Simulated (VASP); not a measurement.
# TaS2 in VASP: single point with PBE+D4

Aim: the single point of TaS2 with PBE+D4.

All numbers are computed with VASP 6.6.1; they aren't measurements. Logs are shortened: lines on timing, memory, paths and dates and some standing lists are left out, and cuts for length are marked.

### 1 The cell of the first run

The cell holds a slab with vacuum, 3 atoms: a = 3.345 Å, b = 3.345 Å, c = 21.320 Å, α = 90.00°, β = 90.00°, γ = 120.00°.

### 2 Single point, PBE+D4

File INCAR:

```
SYSTEM = TaS2
PREC = Accurate
ENCUT = 400
EDIFF = 1E-6
ISMEAR = 0
SIGMA = 0.04
LREAL = .FALSE.
LASPH = .TRUE.
NELM = 120
ALGO = Normal
ISIF = 2
LWAVE = .FALSE.
LCHARG = .FALSE.
LDIPOL = .TRUE.
IDIPOL = 3
DIPOL = 0.5 0.5 0.426
GGA = PE
IVDW = 13
NBANDS = 18
GGA_COMPAT = .FALSE.
NELMDL = -8
```

File KPOINTS:

```
Automatic mesh
0
G
  12 12 1
  0 0 0
```

File POSCAR:

```
TaS2
1.0
    3.3449295394      0.0000000000      0.0000000000
   -1.6724647697      2.8967939550      0.0000000000
    0.0000000000      0.0000000000     21.3200000000
S Ta
2 1
Direct
    0.6666666667      0.3333333333      0.3527462052
    0.6666666667      0.3333333333      0.4987585778
    0.3333333333      0.6666666667      0.4257316942
```

Potentials or basis: VASP PAW PBE potentials, release 64 (S, Ta_pv).

Launch:

```sh
$ cat potpaw_PBE.64/S/POTCAR potpaw_PBE.64/Ta_pv/POTCAR > POTCAR
$ mpirun -np 1 vasp_std > vasp.out
```

OUTCAR:

```text
SYSTEM = TaS2
   PREC = Accurate
   ENCUT = 400
   EDIFF = 1E-6
   ISMEAR = 0
   LREAL = .FALSE.
   LASPH = .TRUE.
   NELM = 120
   ISIF = 2
   GGA = PE
   IVDW = 13
   NELMDL = -8

 ion  position               nearest neighbor table
   1  0.667  0.333  0.353-   3 2.48   3 2.48   3 2.48
   2  0.667  0.333  0.499-   3 2.48   3 2.48   3 2.48
   3  0.333  0.667  0.426-   1 2.48   1 2.48   1 2.48   2 2.48   2 2.48   2 2.48

  LATTYP: Found a hexagonal cell.
 ALAT       =     3.3449295394
 C/A-ratio  =     6.3738263389

  Lattice vectors:

 A1 = (   3.3449295394,   0.0000000000,   0.0000000000)
 A2 = (  -1.6724647697,   2.8967939550,   0.0000000000)
 A3 = (   0.0000000000,   0.0000000000,  21.3200000000)

Analysis of symmetry for initial positions (statically):
=====================================================================
 Subroutine PRICEL returns:
 Original cell was already a primitive cell.

 Routine SETGRP: Setting up the symmetry group for a
 hexagonal supercell.

 Subroutine GETGRP returns: Found  6 space group operations
 (whereof  6 operations were pure point group operations)
 out of a pool of 24 trial point group operations.

The static configuration has the point symmetry C_3v.

Analysis of symmetry for dynamics (positions and initial velocities):
=====================================================================
 Subroutine PRICEL returns:
 Original cell was already a primitive cell.

 Routine SETGRP: Setting up the symmetry group for a
 hexagonal supercell.

 Subroutine GETGRP returns: Found  6 space group operations
 (whereof  6 operations were pure point group operations)
 out of a pool of 24 trial point group operations.

The dynamic configuration has the point symmetry C_3v.

 Subroutine INISYM returns: Found  6 space group operations
 (whereof  6 operations are pure point group operations),
 and found     1 'primitive' translations

----------------------------------------------------------------------------------------

                                     Primitive cell

  volume of cell :     206.5817

  direct lattice vectors                    reciprocal lattice vectors
     3.344929539  0.000000000  0.000000000     0.298959960  0.172604613  0.000000000
    -1.672464770  2.896793955  0.000000000     0.000000000  0.345209226  0.000000000
     0.000000000  0.000000000 21.320000000     0.000000000  0.000000000  0.046904315

  length of vectors
     3.344929539  3.344929539 21.320000000     0.345209226  0.345209226  0.046904315

  position of ions in fractional coordinates (direct lattice)
     0.666666667  0.333333333  0.352746205
     0.666666667  0.333333333  0.498758578
     0.333333333  0.666666667  0.425731694

  ion indices of the primitive-cell ions
   primitive index   ion index
                 1           1
                 2           2
                 3           3

----------------------------------------------------------------------------------------

 KPOINTS: Automatic mesh

Automatic generation of k-mesh.
 Grid dimensions read from file:
 generate k-points for:   12   12    1

 Generating k-lattice:

  Cartesian coordinates                     Fractional coordinates (reciprocal lattice)
     0.024913330  0.014383718  0.000000000     0.083333333  0.000000000  0.000000000
     0.000000000  0.028767436  0.000000000     0.000000000  0.083333333  0.000000000
     0.000000000  0.000000000  0.046904315     0.000000000  0.000000000  1.000000000

  Length of vectors
     0.028767436  0.028767436  0.046904315

  Shift w.r.t. Gamma in fractional coordinates (k-lattice)
     0.000000000  0.000000000  0.000000000

 Subroutine IBZKPT returns following result:
 ===========================================

 Found     19 irreducible k-points:

 Following reciprocal coordinates:
            Coordinates               Weight
  0.000000  0.000000  0.000000      1.000000
  0.083333  0.000000  0.000000      6.000000
  0.166667  0.000000  0.000000      6.000000
  0.250000  0.000000  0.000000      6.000000
  0.333333  0.000000  0.000000      6.000000
  0.416667  0.000000  0.000000      6.000000
[... 11 lines left out ...]
  0.333333  0.250000  0.000000     12.000000
  0.333333  0.333333  0.000000      2.000000
   k-points           NKPTS =     19   k-points in BZ     NKDIM =     19   number of bands    NBANDS=     18
   number of dos      NEDOS =    301   number of ions     NIONS =      3
   total plane-waves  NPLWV =  80640
   dimension x,y,z NGX =    24 NGY =   24 NGZ =  140
   dimension x,y,z NGXF=    48 NGYF=   48 NGZF=  280
   ions per type =               2   1
   NGX,Y,Z   is equivalent  to a cutoff of  11.93, 11.93, 10.92 a.u.
   NGXF,Y,Z  is equivalent  to a cutoff of  23.86, 23.86, 21.83 a.u.
 SYSTEM =  TaS2
   PREC   = accura    normal or accurate (medium, high low for compatibility)
   ISTART =      0    job   : 0-new  1-cont  2-samecut
   ICHARG =      2    charge: 1-file 2-atom 10-const
   ISPIN  =      1    spin polarized calculation?
   LNONCOLLINEAR =      F non collinear calculations
   LSORBIT =      F    spin-orbit coupling
   LASPH  =      T    aspherical Exc in radial PAW
   ENCUT  =  400.0 eV  29.40 Ry    5.42 a.u.   5.45  5.45 34.77*2*pi/ulx,y,z
   NELM   =    120;   NELMIN=  2; NELMDL= -8     # of ELM steps
   EDIFF  = 0.1E-05   stopping-criterion for ELM
   LREAL  =      F    real-space projection
   EDIFFG = 0.1E-04   stopping-criterion for IOM
   NSW    =      0    number of steps for IOM
   IBRION =     -1    ionic relax: 0-MD 1-quasi-New 2-CG
   NFREE  =      0    steps in history (QN), initial steepest desc. (CG)
   ISIF   =      2    stress and relaxation
   ISYM   =      2    0-nonsym 1-usesym 2-fastsym
   POTIM  = 0.5000    time-step for ionic-motion
   TEBEG  =    0.0;   TEEND  =   0.0 temperature during run
   PSTRESS=    0.0 pullay stress
   NELECT =      23.0000    total number of electrons
   NUPDOWN=      -1.0000    fix difference up-down
   EMIN   =  10.00;   EMAX   =-10.00  energy-range for DOS
   EFERMI =   0.00;   METHOD = LEGACY
   ISMEAR =     0;   SIGMA  =   0.04  broadening in eV -4-tet -1-fermi 0-gaus
   EFERMI_NEDOS =   21; number of points for ismear=-14 and -15
   IALGO  =     38    algorithm
   IMIX   =      4    mixing-type and parameters
     AMIX     =   0.40;   BMIX     =  1.00
     AMIX_MAG =   1.60;   BMIX_MAG =  1.00
  volume/ion in A,a.u.               =      68.86       464.69
  Fermi-wavevector in a.u.,A,eV,Ry     =   0.787566  1.488284  8.439148  0.620260
  Thomas-Fermi vector in A             =   1.892332
   LORBIT       =      0    0 simple, 1 ext, 2 COOP (PROOUT), +10 PAW based schemes
   GGA     = PE    functional components
   LHFCALC =     F    Hartree Fock is set to
   AEXX    =    0.0000 exact exchange contribution
   IVDW    =    13    specifies the selected vdW correction
   LEPSILON=     F    determine dielectric tensor
   LRPA    =     F    only Hartree local field effects (RPA)
 non-spin polarized calculation
 Gauss-broadening in eV      SIGMA  =   0.04
  energy-cutoff  :      400.00
  volume of cell :      206.58
 maximum number of plane-waves:      3817
 NGX is ok and might be reduce to    24
   NGX = 11   NGY = 11   NGZ = 69

 dipolmoment           0.000000      0.000000     -0.000000 electrons x Angstroem

 number of electron      22.9999998 magnetization

 dipolmoment           0.000000      0.000000      0.000108 electrons x Angstroem

 Free energy of the ion-electron system (eV)
  ---------------------------------------------------
  ext. energy  EPLUGINS =         0.00000000
  ---------------------------------------------------
  free energy    TOTEN  =       -23.21620441 eV

  energy without entropy =      -23.21421425  energy(sigma->0) =      -23.21520933

 E-fermi :  -2.9219     XC(G=0):  -3.4409

 val. band max:       -2.9759713443   @ k =   0.1667   0.1667   0.0000
 cond. band min:      -2.8961950475   @ k =   0.3333   0.1667   0.0000
 fundamental gap:      0.0797762968
 Fermi energy:        -2.9218924390

 k-point     1 :       0.0000    0.0000    0.0000
  band No.  band energies     occupation
      1     -37.5006      2.00000
      2     -37.3988      2.00000
      3     -37.3988      2.00000
      4     -16.9336      2.00000
      5     -15.3660      2.00000
      6      -8.4794      2.00000
[... 10 lines left out ...]
     17       1.6413      0.00000
     18       2.7187      0.00000

 k-point     2 :       0.0833    0.0000    0.0000
  band No.  band energies     occupation
      1     -37.4969      2.00000
      2     -37.4184      2.00000
      3     -37.4033      2.00000
      4     -16.8377      2.00000
      5     -15.3378      2.00000
      6      -8.3626      2.00000
[... 10 lines left out ...]
     17       2.0830      0.00000
     18       2.8466      0.00000

 k-point     3 :       0.1667    0.0000    0.0000
  band No.  band energies     occupation
      1     -37.4869      2.00000
      2     -37.4717      2.00000
      3     -37.4156      2.00000
      4     -16.5667      2.00000
      5     -15.2583      2.00000
      6      -8.0452      2.00000
[... 10 lines left out ...]
     17       2.8832      0.00000
     18       3.2080      0.00000

 k-point     4 :       0.2500    0.0000    0.0000
  band No.  band energies     occupation
      1     -37.5436      2.00000
      2     -37.4732      2.00000
      3     -37.4323      2.00000
      4     -16.1709      2.00000
      5     -15.1430      2.00000
      6      -7.7173      2.00000
[... 270 lines left out ...]
      4     -15.2624      2.00000
      5     -14.8661      2.00000
      6      -7.9364      2.00000
[... 10 lines left out ...]
     17       4.1671      0.00000
     18       5.1346      0.00000

 k-point    18 :       0.3333    0.2500    0.0000
  band No.  band energies     occupation
      1     -37.6356      2.00000
      2     -37.5479      2.00000
      3     -37.4407      2.00000
      4     -15.0746      2.00000
      5     -14.8052      2.00000
      6      -7.8884      2.00000
[... 10 lines left out ...]
     17       3.7683      0.00000
     18       4.9369      0.00000

 k-point    19 :       0.3333    0.3333    0.0000
  band No.  band energies     occupation
      1     -37.6148      2.00000
      2     -37.5806      2.00000
      3     -37.4389      2.00000
      4     -15.0066      2.00000
      5     -14.7796      2.00000
      6      -7.8569      2.00000
[... 10 lines left out ...]
     17       4.1280      0.00000
     18       4.2545      0.00000

------------------------ aborting loop because EDIFF is reached ----------------------------------------

 vacuum level on the upper side and lower side of the slab       (xc-potential included)        -0.202        -0.204

  DFT-D4 for vdW energy calculation

  Edisp (eV):   -0.71268

  FORCE on cell =-STRESS in cart. coord.  units (eV):
  Direction    XX          YY          ZZ          XY          YZ          ZX
  --------------------------------------------------------------------------------------
  -------------------------------------------------------------------------------------
  Total      -0.79872    -0.79872    -0.00868    -0.00000    -0.00000     0.00000
  in kB      -6.19457    -6.19457    -0.06731    -0.00000    -0.00000     0.00000
  external pressure =       -4.15 kB  Pullay stress =        0.00 kB

 VOLUME and BASIS-vectors are now :
 -----------------------------------------------------------------------------
  energy-cutoff  :      400.00
  volume of cell :      206.58
      direct lattice vectors                 reciprocal lattice vectors
     3.344929539  0.000000000  0.000000000     0.298959960  0.172604613  0.000000000
    -1.672464770  2.896793955  0.000000000     0.000000000  0.345209226  0.000000000
     0.000000000  0.000000000 21.320000000     0.000000000  0.000000000  0.046904315

 POSITION                                       TOTAL-FORCE (eV/Angst)
 -----------------------------------------------------------------------------------
      1.67246      0.96560      7.52055        -0.000000     -0.000000     -0.007320
      1.67246      0.96560     10.63353         0.000000      0.000000     -0.002455
     -0.00000      1.93120      9.07660         0.000000      0.000000      0.009775
 -----------------------------------------------------------------------------------
    total drift:                               -0.000000      0.000000      0.000697

  FREE ENERGIE OF THE ION-ELECTRON SYSTEM (eV)
  ---------------------------------------------------
  free  energy   TOTEN  =       -23.9288851022 eV

  energy  without entropy=      -23.9268949440  energy(sigma->0) =      -23.92789002

 vacuum level on the upper side and lower side of the slab         2.820         2.817
```

Wall time 74 s (1 thread of Intel Xeon 8481C, shared host); peak memory 0.27 GiB.

What came out:

- Free energy: -23.9289 eV
- Largest force: 0.010 eV/Å
- Band gap on the k mesh: zero (an odd number of electrons rules out a gap without spin polarisation)
- Dispersion energy per atom: -0.238 eV

Forces on the atoms (eV/Å):
```
S    0.000  0.000 -0.007
S    0.000  0.000 -0.002
Ta   0.000  0.000  0.010
```

Caveat: spin-orbit coupling is left out, which moves the levels of the heavy elements; an odd number of electrons without spin polarisation forces a metal; a magnetic or distorted state may lie lower.

The gap in the log of VASP goes by the Fermi energy; the results here count the filled bands.